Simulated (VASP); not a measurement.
# Ga3As2P (P3m1) in VASP: notebook

Aim: see how the results for Ga3As2P move with the level of theory and the settings. Levels: r2SCAN, PBE. Tasks: single point.

Everything below comes from runs of VASP 6.6.1. Logs are shortened: lines on timing, memory, paths and dates and some standing lists are left out, and cuts for length are marked.

**1. The cell of the first run**

The structure is trigonal, space group P3m1 (No. 156). Conventional cell: a = 3.957 Å, b = 3.957 Å, c = 9.682 Å, α = 90.00°, β = 90.00°, γ = 120.00°. P (site symmetry 3m) has 4 Ga at 2.36 to 2.40 Å within 3.1 Å. As (site symmetry 3m) has 4 Ga at 2.43 to 2.45 Å within 3.2 Å. Within 3.2 Å of As (site symmetry 3m) lie 4 Ga at 2.43 to 2.45 Å. Within 3.2 Å of Ga (site symmetry 3m) lie 3 P at 2.40 Å and 1 As at 2.45 Å. Within 3.2 Å of Ga (site symmetry 3m) lie 4 As at 2.43 to 2.45 Å. Ga (site symmetry 3m) has 1 P at 2.36 Å and 3 As at 2.43 Å within 3.1 Å.

**2. Single point, r2SCAN**

The input, POSCAR:

```
Ga3As2P
1.0
    3.9572755277      0.0000000000      0.0000000000
   -1.9786377639      3.4271011368      0.0000000000
    0.0000000000      0.0000000000      9.6817786341
P As Ga
1 2 3
Direct
    0.0000000000      0.0000000000      0.0001135364
    0.3333333333      0.6666666667      0.3303854677
    0.6666666667      0.3333333333      0.6694581247
    0.3333333333      0.6666666667      0.0770846615
    0.6666666667      0.3333333333      0.4167669734
    0.0000000000      0.0000000000      0.7561912363
```

The input, INCAR.step1:

```
SYSTEM = Ga3As2P
PREC     = Accurate       ! precision mode
ENCUT    = 520            ! plane-wave cutoff, eV
ISMEAR   = -1             ! smearing method
SIGMA    = 0.02           ! smearing width, eV
LREAL    = .False.        ! projectors in reciprocal space
LASPH    = .True.         ! aspherical terms in the spheres
NELM     = 60             ! most SCF steps
NBANDS   = 36             ! bands
GGA      = PE             ! functional
ALGO     = Normal         ! electronic algorithm
EDIFF    = 1E-4           ! SCF threshold, eV
LWAVE    = .True.         ! write WAVECAR
LCHARG   = .False.        ! write CHGCAR
```

The input, INCAR.step2:

```
SYSTEM = Ga3As2P
PREC     = Accurate       ! precision mode
ENCUT    = 520            ! plane-wave cutoff, eV
EDIFF    = 1E-6           ! SCF threshold, eV
ISMEAR   = -1             ! smearing method
SIGMA    = 0.02           ! smearing width, eV
LREAL    = .False.        ! projectors in reciprocal space
LASPH    = .True.         ! aspherical terms in the spheres
NELM     = 60             ! most SCF steps
ALGO     = Normal         ! electronic algorithm
ISIF     = 2              ! what is computed and relaxed
LWAVE    = .False.        ! write WAVECAR
LCHARG   = .False.        ! write CHGCAR
METAGGA  = R2SCAN         ! meta-GGA
LMIXTAU  = .True.       
NBANDS   = 36             ! bands
ISTART   = 1
```

The input, KPOINTS:

```
regular mesh
0
Gamma
  6 6 2
  0 0 0
```

Potentials or basis: VASP PAW PBE potentials, release 64 (P, As, Ga_d).

Command:

```
cat potpaw_PBE.64/P/POTCAR potpaw_PBE.64/As/POTCAR potpaw_PBE.64/Ga_d/POTCAR > POTCAR
cp INCAR.step1 INCAR
mpirun -np 1 vasp_std > vasp.out
cp INCAR.step2 INCAR
mpirun -np 1 vasp_std > vasp.out
```

OUTCAR:

```text
SYSTEM = Ga3As2P
   PREC = Accurate
   ENCUT = 520
   EDIFF = 1E-6
   ISMEAR = -1
   LREAL = .False.
   LASPH = .True.
   NELM = 60
   ISIF = 2
   METAGGA = R2SCAN
   ISTART = 1

 ion  position               nearest neighbor table
   1  0.000  0.000  0.000-   6 2.36   4 2.40   4 2.40   4 2.40
   2  0.333  0.667  0.330-   5 2.43   5 2.43   5 2.43   4 2.45
   3  0.667  0.333  0.669-   6 2.43   6 2.43   6 2.43   5 2.45
   4  0.333  0.667  0.077-   1 2.40   1 2.40   1 2.40   2 2.45
   5  0.667  0.333  0.417-   2 2.43   2 2.43   2 2.43   3 2.45
   6  0.000  0.000  0.756-   1 2.36   3 2.43   3 2.43   3 2.43

  LATTYP: Found a hexagonal cell.
 ALAT       =     3.9572755277
 C/A-ratio  =     2.4465768346

  Lattice vectors:

 A1 = (   3.9572755277,   0.0000000000,   0.0000000000)
 A2 = (  -1.9786377639,   3.4271011368,   0.0000000000)
 A3 = (   0.0000000000,   0.0000000000,   9.6817786341)

Analysis of symmetry for initial positions (statically):
=====================================================================
 Subroutine PRICEL returns:
 Original cell was already a primitive cell.

 Routine SETGRP: Setting up the symmetry group for a
 hexagonal supercell.

 Subroutine GETGRP returns: Found  6 space group operations
 (whereof  6 operations were pure point group operations)
 out of a pool of 24 trial point group operations.

The static configuration has the point symmetry C_3v.

Analysis of symmetry for dynamics (positions and initial velocities):
=====================================================================
 Subroutine PRICEL returns:
 Original cell was already a primitive cell.

 Routine SETGRP: Setting up the symmetry group for a
 hexagonal supercell.

 Subroutine GETGRP returns: Found  6 space group operations
 (whereof  6 operations were pure point group operations)
 out of a pool of 24 trial point group operations.

The dynamic configuration has the point symmetry C_3v.

 Subroutine INISYM returns: Found  6 space group operations
 (whereof  6 operations are pure point group operations),
 and found     1 'primitive' translations

----------------------------------------------------------------------------------------

                                     Primitive cell

  volume of cell :     131.3041

[... 84 lines left out ...]
   NELM   =     60;   NELMIN=  2; NELMDL=  0     # of ELM steps
   EDIFF  = 0.1E-05   stopping-criterion for ELM
   LREAL  =      F    real-space projection
   EDIFFG = 0.1E-04   stopping-criterion for IOM
   NSW    =      0    number of steps for IOM
   IBRION =     -1    ionic relax: 0-MD 1-quasi-New 2-CG
   NFREE  =      0    steps in history (QN), initial steepest desc. (CG)
   ISIF   =      2    stress and relaxation
   ISYM   =      2    0-nonsym 1-usesym 2-fastsym
   POTIM  = 0.5000    time-step for ionic-motion
   TEBEG  =    0.0;   TEEND  =   0.0 temperature during run
   PSTRESS=    0.0 pullay stress
   NELECT =      54.0000    total number of electrons
   NUPDOWN=      -1.0000    fix difference up-down
   EMIN   =  10.00;   EMAX   =-10.00  energy-range for DOS
   EFERMI =   0.00;   METHOD = LEGACY
   ISMEAR =    -1;   SIGMA  =   0.02  broadening in eV -4-tet -1-fermi 0-gaus
   EFERMI_NEDOS =   21; number of points for ismear=-14 and -15
   IALGO  =     38    algorithm
   IMIX   =      4    mixing-type and parameters
     AMIX     =   0.40;   BMIX     =  1.00
     AMIX_MAG =   1.60;   BMIX_MAG =  1.00
  volume/ion in A,a.u.               =      21.88       147.68
  Fermi-wavevector in a.u.,A,eV,Ry     =   1.217437  2.300623 20.165926  1.482154
  Thomas-Fermi vector in A             =   2.352758
   LORBIT       =      0    0 simple, 1 ext, 2 COOP (PROOUT), +10 PAW based schemes
   METAGGA = R2SCAN    functional components
   LHFCALC =     F    Hartree Fock is set to
   AEXX    =    0.0000 exact exchange contribution
   IVDW    =     0    specifies the selected vdW correction
   LEPSILON=     F    determine dielectric tensor
   LRPA    =     F    only Hartree local field effects (RPA)
 non-spin polarized calculation
  energy-cutoff  :      520.00
  volume of cell :      131.30
 maximum number of plane-waves:      3595
 NGX is ok and might be reduce to    30
   NGX = 15   NGY = 15   NGZ = 37

 number of electron      54.0000018 magnetization

 Free energy of the ion-electron system (eV)
  ---------------------------------------------------
  ext. energy  EPLUGINS =         0.00000000
  ---------------------------------------------------
  free energy    TOTEN  =       -75.49583662 eV

  energy without entropy =      -75.49583662  energy(sigma->0) =      -75.49583662

 E-fermi :   4.4406     XC(G=0): -10.3301

 val. band max:        3.9578589085   @ k =   0.0000   0.0000   0.0000
 cond. band min:       5.2411118405   @ k =   0.0000   0.0000   0.0000
 fundamental gap:      1.2832529320
 Fermi energy:         4.4405691653

 k-point     1 :       0.0000    0.0000    0.0000
  band No.  band energies     occupation
      1     -11.4168      2.00000
      2     -11.3496      2.00000
      3     -11.3496      2.00000
      4     -11.2941      2.00000
      5     -11.2714      2.00000
      6     -11.2714      2.00000
[... 535 lines left out ...]
     35      10.7841      0.00000
     36      10.9278      0.00000

------------------------ aborting loop because EDIFF is reached ----------------------------------------

  FORCE on cell =-STRESS in cart. coord.  units (eV):
  Direction    XX          YY          ZZ          XY          YZ          ZX
  --------------------------------------------------------------------------------------
  -------------------------------------------------------------------------------------
  Total        0.0663756      0.0663756      0.0423629     -0.0000000     -0.0000000      0.0000000
  in kB        0.8099167      0.8099167      0.5169136     -0.0000000     -0.0000000      0.0000000
  external PRESSURE =       0.7122490 kB  Pullay stress =       0.0000000 kB

 VOLUME and BASIS-vectors are now :
 -----------------------------------------------------------------------------
  energy-cutoff  :      520.00
  volume of cell :      131.30
      direct lattice vectors                 reciprocal lattice vectors
     3.957275528  0.000000000  0.000000000     0.252699109  0.145895899  0.000000000
    -1.978637764  3.427101137  0.000000000     0.000000000  0.291791797  0.000000000
     0.000000000  0.000000000  9.681778634     0.000000000  0.000000000  0.103286807

 POSITION                                       TOTAL-FORCE (eV/Angst)
 -----------------------------------------------------------------------------------
      0.00000      0.00000      0.00110        -0.000000      0.000000      0.002601
     -0.00000      2.28473      3.19872         0.000000     -0.000000     -0.000419
      1.97864      1.14237      6.48155        -0.000000     -0.000000      0.003907
     -0.00000      2.28473      0.74632        -0.000000      0.000000     -0.013195
      1.97864      1.14237      4.03505        -0.000000     -0.000000     -0.005015
      0.00000      0.00000      7.32128         0.000000     -0.000000      0.012121
 -----------------------------------------------------------------------------------
    total drift:                               -0.000030      0.000020     -0.019705

  FREE ENERGIE OF THE ION-ELECTRON SYSTEM (eV)
  ---------------------------------------------------
  free  energy   TOTEN  =       -75.4958366191 eV

  energy  without entropy=      -75.4958366191  energy(sigma->0) =      -75.49583662
```

OUTCAR.step1:

```text
SYSTEM = Ga3As2P
   PREC = Accurate
   ENCUT = 520
   ISMEAR = -1
   LREAL = .False.
   LASPH = .True.
[... 770 lines left out ...]
     -0.00000      2.28473      0.74632         0.000000      0.000000     -0.063304
      1.97864      1.14237      4.03505        -0.000000     -0.000000      0.011024
      0.00000      0.00000      7.32128        -0.000000      0.000000      0.059785
 -----------------------------------------------------------------------------------
    total drift:                               -0.000004      0.000002      0.000223

  FREE ENERGIE OF THE ION-ELECTRON SYSTEM (eV)
  ---------------------------------------------------
  free  energy   TOTEN  =       -25.5407325161 eV

  energy  without entropy=      -25.5407325160  energy(sigma->0) =      -25.54073252
```

It took 3.5 min on 1 thread of Intel Xeon Platinum 8488C (Sapphire Rapids), shared host; peak memory 0.28 GiB.

What came out:

```yaml
Free_energy: -75.4958 eV
Pressure: 0.1 GPa
Largest_force: 0.013 eV/Å
Band_gap_on_the_k_mesh: 1.28 eV
```

Forces on the atoms (eV/Å):
```
P    0.000  0.000  0.003
As   0.000  0.000  0.000
As   0.000  0.000  0.004
Ga   0.000  0.000 -0.013
Ga   0.000  0.000 -0.005
Ga   0.000  0.000  0.012
```

Caveat: the PAW data sets were made with another functional, which shifts forces and pressure a little. A k mesh can miss the band edges.

**3. Single point, PBE**

The input, INCAR:

```
SYSTEM = Ga3As2P
PREC = Accurate ; ENCUT = 520
EDIFF = 1E-6 ; ISMEAR = -1
SIGMA = 0.02 ; LREAL = .False.
LASPH = .True. ; NELM = 80
ALGO = Normal ; ISIF = 2
LWAVE = .False. ; LCHARG = .True.
GGA = PE ; LELF = .True.
LVHAR = .True. ; NBANDS = 36
```

The input, KPOINTS:

```
regular mesh
0
Gamma
  12 12 4
  0 0 0
```

POSCAR is that of step 2.

Potentials or basis: VASP PAW PBE potentials, release 64 (P, As, Ga_d).

Command:

```
cat potpaw_PBE.64/P/POTCAR potpaw_PBE.64/As/POTCAR potpaw_PBE.64/Ga_d/POTCAR > POTCAR
mpirun -np 1 vasp_std > vasp.out
```

Run time: 5.2 min. Hardware: 1 thread of Intel Xeon Platinum 8488C (Sapphire Rapids), shared host; peak memory 0.42 GiB.

It converged, with:

- Free energy: -25.5756 eV
- Pressure: 2.8 GPa
- Largest force: 0.066 eV/Å
- Band gap on the k mesh: 0.81 eV

Forces in eV/Å, atoms in the order of the input:
```
P    0.000  0.000  0.023
As   0.000  0.000 -0.017
As   0.000  0.000 -0.007
Ga   0.000  0.000 -0.066
Ga   0.000  0.000  0.010
Ga   0.000  0.000  0.057
```

Stress tensor (GPa, compression positive):
```
2.75 0.00 0.00
0.00 2.75 0.00
0.00 0.00 2.96
```

Levels at points of the mesh, in eV from the valence-band top:
| k point | band 25 | band 26 | band 27 | band 28 | band 29 | band 30 |
| --- | --- | --- | --- | --- | --- | --- |
| (0.00, 0.00, 0.00) | -0.08 | 0.00 | 0.00 | 0.81 | 1.20 | 1.50 |
| (0.50, 0.00, 0.00) | -2.62 | -1.78 | -1.56 | 1.45 | 1.61 | 2.32 |
| (0.00, 0.00, 0.50) | -0.52 | -0.25 | -0.25 | 1.06 | 1.72 | 1.92 |
| (0.50, 0.00, 0.50) | -2.29 | -1.20 | -1.17 | 1.13 | 1.69 | 2.00 |

A k mesh can miss the band edges.
